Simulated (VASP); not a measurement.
Set up this calculation in VASP 6.6.1, as the native input.

```yaml
Task: single point
Functional: PBEsol
Potentials_or_basis: VASP PAW PBE potentials, release 64 (Rb_sv)
Cutoff: 500 eV
k_mesh: 11 × 11 × 5
Occupations: gaussian, width 0.091 eV
Spin: no spin polarisation
Dipole_correction: no
Further_INCAR_settings: ALGO = Normal; EDIFF = 1e-06; NBANDS = 16
```

The structure of Rb lies in POSCAR:

```
Rb
1.0
    3.5935270000      0.0000000000      0.0000000000
    1.7967580000      3.1120900000      0.0000000000
    0.0000000000      0.0000000000      6.7767910000
Rb
2
Direct
    0.6666600000      0.6666700000      0.2500000000
    0.3333300000      0.3333300000      0.7500000000
```

This isn't the form of Rb at room conditions, which is bcc.

One way to write it, as run:

INCAR

```
SYSTEM = Rb
ALGO = Normal
EDIFF = 1E-6
ENCUT = 500
GGA = PS
GGA_COMPAT = .FALSE.
ISIF = 2
ISMEAR = 0
LASPH = .TRUE.
LCHARG = .FALSE.
LREAL = .FALSE.
LWAVE = .FALSE.
NBANDS = 16
NELM = 120
PREC = Accurate
SIGMA = 0.091
```

KPOINTS

```
k-points
0
G
  11 11 5
  0 0 0
```

Potentials or basis: VASP PAW PBE potentials, release 64 (Rb_sv).

Launch:

```sh
$ cat potpaw_PBE.64/Rb_sv/POTCAR > POTCAR
$ mpirun -np 1 vasp_std > vasp.out
```

It gave:

- Pressure: 9.4 GPa
- Band gap on the k mesh: zero (bands 9 and 10 overlap by 2.04 eV)

Caveat: the cell stands under pressure; the PAW data sets were made with another functional, which shifts forces and pressure a little.

Wall time 80 s on 1 thread of Intel Xeon 8481C, on a shared host, peak memory 0.24 GiB.
